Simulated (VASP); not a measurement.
# Al95BN96 (a cell with a defect) in VASP: relaxation of the atoms with PBE

Aim: the relaxation of the atoms of Al95BN96 (a cell with a defect) with PBE.

Program: VASP 6.6.1. These are calculated values, not measurements. Logs are shortened: lines on timing, memory, paths and dates and some standing lists are left out, and cuts for length are marked.

**1. The cell of the first run**

The cell holds a defect, 192 atoms: a = 12.519 Å, b = 12.519 Å, c = 15.052 Å, α = 90.00°, β = 90.00°, γ = 120.00°.

**2. Relaxation of the atoms, PBE**

File INCAR:

```
PREC = Accurate
ENCUT = 520
EDIFF = 1E-7
ISMEAR = 0
SIGMA = 0.01
LREAL = Auto
LASPH = True
NELM = 60
ALGO = Normal
ISIF = 2
LWAVE = False
LCHARG = False
GGA = PE
IBRION = 2
NSW = 100
EDIFFG = -0.03
NCORE = 2
```

File KPOINTS:

```
regular mesh
0
Gamma
  1 1 1
```

File POSCAR:

```
Al95BN96
1.0
   12.5190278300      0.0000001200      0.0000000000
   -6.2595140100     10.8417960700      0.0000000000
    0.0000000000      0.0000000000     15.0522098900
Al N B
95 96 1
Direct
    0.1666666700      0.0833333300      0.1664117900
    0.0833333300      0.1666666700      0.3330784600
    0.1666666700      0.0833333300      0.4997451200
    0.0833333300      0.1666666700      0.6664117900
    0.1666666700      0.0833333300      0.8330784600
    0.0833333300      0.1666666700      0.9997451200
[... 184 lines left out ...]
    0.8333333300      0.9166666700      0.7935882100
    0.6666666700      0.5833333300      0.4997451200
```

Potentials or basis: VASP PAW PBE potentials, release 64 (Al, N, B).

On the command line:

```sh
$ cat potpaw_PBE.64/Al/POTCAR potpaw_PBE.64/N/POTCAR potpaw_PBE.64/B/POTCAR > POTCAR
$ mpirun -np 8 vasp_gam > vasp.out
```

OUTCAR:

```text
PREC = Accurate
   ENCUT = 520
   EDIFF = 1E-7
   ISMEAR = 0
   LREAL = Auto
   LASPH = True
   NELM = 60
   ISIF = 2
   GGA = PE
   IBRION = 2
   NSW = 100
   EDIFFG = -0.03

 ion  position               nearest neighbor table
   1  0.167  0.083  0.166- 115 1.90 121 1.90  97 1.90  96 1.91  24 3.09  20 3.09  30 3.09  26 3.09
                             6 3.09   2 3.09   7 3.13  19 3.13  25 3.13  72 3.13  31 3.13  90 3.13
   2  0.083  0.167  0.333- 102 1.90 168 1.90  96 1.90  99 1.91   9 3.09  74 3.09   7 3.09  72 3.09
                             3 3.09   1 3.09   8 3.13  20 3.13  73 3.13  26 3.13  32 3.13  91 3.13
   3  0.167  0.083  0.500- 117 1.90 123 1.90  99 1.90  98 1.91  20 3.09  26 3.09  22 3.09  28 3.09
                             2 3.09   4 3.09  21 3.13   9 3.13  27 3.13  74 3.13  33 3.13  92 3.13
   4  0.083  0.167  0.666- 104 1.90 170 1.90  98 1.90 101 1.91   9 3.09  11 3.09  74 3.09  76 3.09
                             3 3.09   5 3.09  10 3.13  22 3.13  75 3.13  28 3.13  34 3.13  93 3.13
   5  0.167  0.083  0.833- 119 1.90 125 1.90 101 1.90 100 1.91  24 3.09  30 3.09  22 3.09  28 3.09
                             6 3.09   4 3.09  23 3.13  11 3.13  29 3.13  76 3.13  35 3.13  94 3.13
   6  0.083  0.167  1.000- 106 1.90 172 1.90 100 1.90  97 1.91  11 3.09  76 3.09   7 3.09  72 3.09
                             5 3.09   1 3.09  12 3.13  24 3.13  30 3.13  77 3.13  36 3.13  95 3.13
   7  0.167  0.333  0.166-  97 1.90 127 1.90 103 1.90 102 1.91   6 3.09   2 3.09  36 3.09  32 3.09
                            12 3.09   8 3.09   1 3.13  13 3.13  31 3.13  78 3.13  72 3.13  37 3.13
   8  0.083  0.417  0.333- 108 1.90 174 1.90 102 1.90 105 1.91  15 3.09  80 3.09  13 3.09  78 3.09
                             9 3.09   7 3.09  14 3.13   2 3.13  79 3.13  32 3.13  73 3.13  38 3.13
   9  0.167  0.333  0.500-  99 1.90 129 1.90 105 1.90 104 1.91   2 3.09  32 3.09   4 3.09  34 3.09
                             8 3.09  10 3.09   3 3.13  15 3.13  33 3.13  80 3.13  74 3.13  39 3.13
  10  0.083  0.417  0.666- 110 1.90 176 1.90 104 1.90 107 1.91  15 3.09  17 3.09  80 3.09  82 3.09
                             9 3.09  11 3.09  16 3.13   4 3.13  81 3.13  34 3.13  75 3.13  40 3.13
  11  0.167  0.333  0.833- 101 1.90 131 1.90 107 1.90 106 1.91   6 3.09  36 3.09   4 3.09  34 3.09
                            12 3.09  10 3.09   5 3.13  17 3.13  35 3.13  82 3.13  76 3.13  41 3.13
[... 263 lines left out ...]
 191  0.833  0.917  0.794-  76 1.90  70 1.90  94 1.90  93 1.91
 192  0.667  0.583  0.500- 153 1.90 183 1.90 159 1.90 158 1.91

  LATTYP: Found a hexagonal cell.
 ALAT       =    12.5190278300
 C/A-ratio  =     1.2023465475

  Lattice vectors:

 A1 = (  12.5190278300,   0.0000001200,   0.0000000000)
 A2 = (  -6.2595140100,  10.8417960700,   0.0000000000)
 A3 = (   0.0000000000,   0.0000000000,  15.0522098900)

Analysis of symmetry for initial positions (statically):
=====================================================================
 Subroutine PRICEL returns:
 Original cell was already a primitive cell.

 Routine SETGRP: Setting up the symmetry group for a
 hexagonal supercell.

 Subroutine GETGRP returns: Found  6 space group operations
 (whereof  1 operations were pure point group operations)
 out of a pool of 24 trial point group operations.

The static configuration has the point symmetry C_1 .
 The point group associated with its full space group is C_3v.

Analysis of symmetry for dynamics (positions and initial velocities):
=====================================================================
 Subroutine PRICEL returns:
 Original cell was already a primitive cell.

 Routine SETGRP: Setting up the symmetry group for a
 hexagonal supercell.

 Subroutine GETGRP returns: Found  6 space group operations
 (whereof  1 operations were pure point group operations)
 out of a pool of 24 trial point group operations.

The dynamic configuration has the point symmetry C_1 .
 The point group associated with its full space group is C_3v.

 Subroutine INISYM returns: Found  6 space group operations
 (whereof  1 operations are pure point group operations),
 and found     1 'primitive' translations

----------------------------------------------------------------------------------------

                                     Primitive cell

  volume of cell :    2043.0176

  direct lattice vectors                    reciprocal lattice vectors
    12.519027830  0.000000120  0.000000000     0.079878407  0.046117820  0.000000000
    -6.259514010 10.841796070  0.000000000    -0.000000001  0.092235640  0.000000000
     0.000000000  0.000000000 15.052209890     0.000000000  0.000000000  0.066435428

  length of vectors
    12.519027830 12.519027824 15.052209890     0.092235640  0.092235640  0.066435428

  position of ions in fractional coordinates (direct lattice)
     0.166666670  0.083333330  0.166411790
     0.083333330  0.166666670  0.333078460
     0.166666670  0.083333330  0.499745120
     0.083333330  0.166666670  0.666411790
     0.166666670  0.083333330  0.833078460
     0.083333330  0.166666670  0.999745120
[... 54 lines left out ...]
     0.666666670  0.583333330  0.166411790
     0.583333330  0.666666670  0.333078460
   k-points           NKPTS =      1   k-points in BZ     NKDIM =      1   number of bands    NBANDS=    484
   number of dos      NEDOS =    301   number of ions     NIONS =    192
   total plane-waves  NPLWV = ******
   dimension x,y,z NGX =    96 NGY =   96 NGZ =  112
   dimension x,y,z NGXF=   192 NGYF=  192 NGZF=  224
   ions per type =              95  96   1
   NGX,Y,Z   is equivalent  to a cutoff of  12.75, 12.75, 12.37 a.u.
   NGXF,Y,Z  is equivalent  to a cutoff of  25.50, 25.50, 24.74 a.u.
 SYSTEM =  unknown system
   PREC   = accura    normal or accurate (medium, high low for compatibility)
   ISTART =      0    job   : 0-new  1-cont  2-samecut
   ICHARG =      2    charge: 1-file 2-atom 10-const
   ISPIN  =      1    spin polarized calculation?
   LNONCOLLINEAR =      F non collinear calculations
   LSORBIT =      F    spin-orbit coupling
   LASPH  =      T    aspherical Exc in radial PAW
   ENCUT  =  520.0 eV  38.22 Ry    6.18 a.u.  23.28 23.28 27.99*2*pi/ulx,y,z
   NELM   =     60;   NELMIN=  2; NELMDL= -5     # of ELM steps
   EDIFF  = 0.1E-06   stopping-criterion for ELM
   LREAL  =      T    real-space projection
   EDIFFG = -.3E-01   stopping-criterion for IOM
   NSW    =    100    number of steps for IOM
   IBRION =      2    ionic relax: 0-MD 1-quasi-New 2-CG
   NFREE  =      1    steps in history (QN), initial steepest desc. (CG)
   ISIF   =      2    stress and relaxation
   ISYM   =      2    0-nonsym 1-usesym 2-fastsym
   POTIM  = 0.5000    time-step for ionic-motion
   TEBEG  =    0.0;   TEEND  =   0.0 temperature during run
   PSTRESS=    0.0 pullay stress
   NELECT =     768.0000    total number of electrons
   NUPDOWN=      -1.0000    fix difference up-down
   EMIN   =  10.00;   EMAX   =-10.00  energy-range for DOS
   EFERMI =   0.00;   METHOD = LEGACY
   ISMEAR =     0;   SIGMA  =   0.01  broadening in eV -4-tet -1-fermi 0-gaus
   EFERMI_NEDOS =   21; number of points for ismear=-14 and -15
   IALGO  =     38    algorithm
   IMIX   =      4    mixing-type and parameters
     AMIX     =   0.40;   BMIX     =  1.00
     AMIX_MAG =   1.60;   BMIX_MAG =  1.00
  volume/ion in A,a.u.               =      10.64        71.81
  Fermi-wavevector in a.u.,A,eV,Ry     =   1.181511  2.232733 18.993310  1.395969
  Thomas-Fermi vector in A             =   2.317783
   LORBIT       =      0    0 simple, 1 ext, 2 COOP (PROOUT), +10 PAW based schemes
   GGA     = PE    functional components
   LHFCALC =     F    Hartree Fock is set to
   AEXX    =    0.0000 exact exchange contribution
   IVDW    =     0    specifies the selected vdW correction
   LEPSILON=     F    determine dielectric tensor
   LRPA    =     F    only Hartree local field effects (RPA)
 conjugate gradient relaxation of ions
 non-spin polarized calculation
 Gauss-broadening in eV      SIGMA  =   0.01
  energy-cutoff  :      520.00
  volume of cell :     2043.02
 maximum number of plane-waves:     27553
 NGX is ok and might be reduce to    96

--------------------------------------- Ionic step        1  -------------------------------------------

 number of electron     767.9999938 magnetization

 Free energy of the ion-electron system (eV)
  ---------------------------------------------------
  ext. energy  EPLUGINS =         0.00000000
  ---------------------------------------------------
  free energy    TOTEN  =     -1427.10596916 eV

  energy without entropy =    -1427.10596916  energy(sigma->0) =    -1427.10596916

------------------------ aborting loop because EDIFF is reached ----------------------------------------

  FORCE on cell =-STRESS in cart. coord.  units (eV):
  Direction    XX          YY          ZZ          XY          YZ          ZX
  --------------------------------------------------------------------------------------
  -------------------------------------------------------------------------------------
  Total      -11.1689126    -11.1689126    -13.0642855     -0.0000000     -0.0000000      0.0000000
  in kB       -8.7588960     -8.7588960    -10.2452872     -0.0000000     -0.0000000      0.0000000
  external PRESSURE =      -9.2543597 kB  Pullay stress =       0.0000000 kB
[... 659 lines left out ...]
  FREE ENERGIE OF THE ION-ELECTRON SYSTEM (eV)
  ---------------------------------------------------
  free  energy   TOTEN  =     -1428.3080604954 eV

  energy  without entropy=    -1428.3080604954  energy(sigma->0) =    -1428.30806050

[... ionic steps 4 to 9 ...]

--------------------------------------- Ionic step       10  -------------------------------------------

 number of electron     767.9999945 magnetization

------------------------ aborting loop because EDIFF is reached ----------------------------------------

  FORCE on cell =-STRESS in cart. coord.  units (eV):
  Direction    XX          YY          ZZ          XY          YZ          ZX
  --------------------------------------------------------------------------------------
  -------------------------------------------------------------------------------------
  Total      -14.0925848    -14.0925848    -18.5126728     -0.0000000      0.0000000      0.0000000
  in kB      -11.0517012    -11.0517012    -14.5180271     -0.0000000      0.0000000      0.0000000
  external PRESSURE =     -12.2071431 kB  Pullay stress =       0.0000000 kB
[... 437 lines left out ...]
  energy  without entropy=    -1428.5850416528  energy(sigma->0) =    -1428.58504165

--------------------------------------- Ionic step       12  -------------------------------------------

 number of electron     767.9999945 magnetization

 Free energy of the ion-electron system (eV)
  ---------------------------------------------------
  ext. energy  EPLUGINS =         0.00000000
  ---------------------------------------------------
  free energy    TOTEN  =     -1428.58736709 eV

  energy without entropy =    -1428.58736709  energy(sigma->0) =    -1428.58736709

 E-fermi :   6.0562     XC(G=0): -10.8190

 val. band max:        5.9587360250   @ k =   0.0000   0.0000   0.0000
 cond. band min:       9.9543907975   @ k =   0.0000   0.0000   0.0000
 fundamental gap:      3.9956547724
 Fermi energy:         6.0561872433

 k-point     1 :       0.0000    0.0000    0.0000
  band No.  band energies     occupation
      1      -9.1491      2.00000
      2      -8.7888      2.00000
      3      -8.7171      2.00000
      4      -8.5297      2.00000
      5      -8.3926      2.00000
      6      -8.3926      2.00000
[... 388 lines left out ...]
    395      11.5611      0.00000
    396      11.5611      0.00000
 [bands above 396 left out]

------------------------ aborting loop because EDIFF is reached ----------------------------------------

  FORCE on cell =-STRESS in cart. coord.  units (eV):
  Direction    XX          YY          ZZ          XY          YZ          ZX
  --------------------------------------------------------------------------------------
  -------------------------------------------------------------------------------------
  Total      -14.1120902    -14.1120902    -18.5728310     -0.0000000      0.0000000      0.0000000
  in kB      -11.0669977    -11.0669977    -14.5652043     -0.0000000      0.0000000      0.0000000
  external PRESSURE =     -12.2330666 kB  Pullay stress =       0.0000000 kB
[... 207 lines left out ...]
  FREE ENERGIE OF THE ION-ELECTRON SYSTEM (eV)
  ---------------------------------------------------
  free  energy   TOTEN  =     -1428.5873670938 eV

  energy  without entropy=    -1428.5873670938  energy(sigma->0) =    -1428.58736709

 reached required accuracy - stopping structural energy minimisation
```

Wall time 50 min (8 MPI ranks of Intel Xeon Platinum 8259CL at 2.50GHz (Skylake/Cascade Lake), shared host); peak memory 0.48 GiB.

What came out:

| Quantity | Value |
| --- | --- |
| Free energy | -1428.5874 eV |
| Energy gained by relaxing | 7.7 meV/atom |
| Ionic steps | 12 |
| Pressure after relaxing | -1.2 GPa |
| Largest force after relaxing | 0.028 eV/Å |
| Band gap on the k mesh | 4.00 eV |

The path:
```
step  energy change (eV)  largest force (eV/Å)  pressure (GPa)
   1              0.0000                2.6617           -0.93
   2             -1.0247                1.1362           -1.12
   3             -1.2021                0.8377           -1.16
   4             -1.3751                0.4742           -1.22
   5             -1.3942                0.3876           -1.21
   6             -1.4570                0.1617           -1.22
   7             -1.4571                0.1523           -1.22
   8             -1.4726                0.0838           -1.22
   9             -1.4728                0.0802           -1.22
  10             -1.4790                0.0426           -1.22
  11             -1.4791                0.0454           -1.22
  12             -1.4814                0.0284           -1.22
```

Caveat: the k points lie up to 0.58 Å⁻¹ apart.
